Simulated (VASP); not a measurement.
Set up this calculation in VASP 6.6.1, as the native input.

| Item | Value |
| --- | --- |
| Task | single point |
| Functional | r2SCAN |
| Potentials or basis | VASP PAW PBE potentials, release 64 (Ba_sv, Al, C) |
| Cutoff | 660 eV |
| k mesh | 3 × 3 × 6 |
| Occupations | gaussian, width 0.1 eV |
| Spin | no spin polarisation |
| Dipole correction | no |
| Further INCAR settings | ALGO = Normal; EDIFF = 1e-06; NBANDS = 26 |

Crystal: Ba2Al3C.

```xyz
6
Lattice="6.1479 0.0000 0.0000 -3.0739 5.3242 0.0000 0.0000 0.0000 3.8470" Properties=species:S:1:pos:R:3 pbc="T T T"
Ba    0.0000    3.5495    0.0000
Ba    3.0739    1.7747    0.0000
Al    3.0739    0.0000    1.9235
Al    1.5370    2.6621    1.9235
Al   -1.5370    2.6621    1.9235
C     0.0000    0.0000    0.0000
```

One way to write it, as run:

POSCAR

```
Ba2Al3C
1.0
    6.1478902374      0.0000000000      0.0000000000
   -3.0739451187      5.3242291252      0.0000000000
    0.0000000000      0.0000000000      3.8470147142
Ba Al C
2 3 1
Direct
    0.3333333333      0.6666666667      0.0000000000
    0.6666666667      0.3333333333      0.0000000000
    0.5000000000      0.0000000000      0.5000000000
    0.5000000000      0.5000000000      0.5000000000
    0.0000000000      0.5000000000      0.5000000000
    0.0000000000      0.0000000000      0.0000000000
```

INCAR.step1

```
SYSTEM = Ba2Al3C
ALGO = Normal ; EDIFF = 1E-5
ENCUT = 660 ; GGA = PE
GGA_COMPAT = .FALSE. ; ISMEAR = 0
LASPH = .TRUE. ; LCHARG = .FALSE.
LREAL = .FALSE. ; LWAVE = .TRUE.
NBANDS = 26 ; NELM = 120
PREC = Accurate ; SIGMA = 0.1
```

INCAR.step2

```
SYSTEM = Ba2Al3C
ALGO = Normal ; EDIFF = 1E-6
ENCUT = 660 ; GGA_COMPAT = .FALSE.
ISIF = 2 ; ISMEAR = 0
ISTART = 1 ; LASPH = .TRUE.
LCHARG = .TRUE. ; LELF = .TRUE.
LMIXTAU = .TRUE. ; LREAL = .FALSE.
LVHAR = .TRUE. ; LWAVE = .FALSE.
METAGGA = R2SCAN ; NBANDS = 26
NELM = 120 ; PREC = Accurate
SIGMA = 0.1
```

KPOINTS

```
k-points
0
G
  3 3 6
  0 0 0
```

Potentials or basis: VASP PAW PBE potentials, release 64 (Ba_sv, Al, C).

Launch:

```bash
$ cat potpaw_PBE.64/Ba_sv/POTCAR potpaw_PBE.64/Al/POTCAR potpaw_PBE.64/C/POTCAR > POTCAR
$ cp INCAR.step1 INCAR
$ mpirun -np 1 vasp_std > vasp.out
$ cp INCAR.step2 INCAR
$ mpirun -np 1 vasp_std > vasp.out
```

Results of the run:

```json
{
 "Pressure": "31.8 GPa",
 "Band gap on the k mesh": "zero (an odd number of electrons rules out a gap without spin polarisation)"
}
```

Caveat: the k points lie up to 0.39 Å⁻¹ apart, too coarse for converged energies and pressures of a metal; the PAW data sets were made with another functional, which shifts forces and pressure a little; spin-orbit coupling is left out, which moves the levels of the heavy elements.

Wall time 4 min on 1 thread of Intel Xeon 8259CL, with other jobs on the host, peak memory 0.35 GiB.
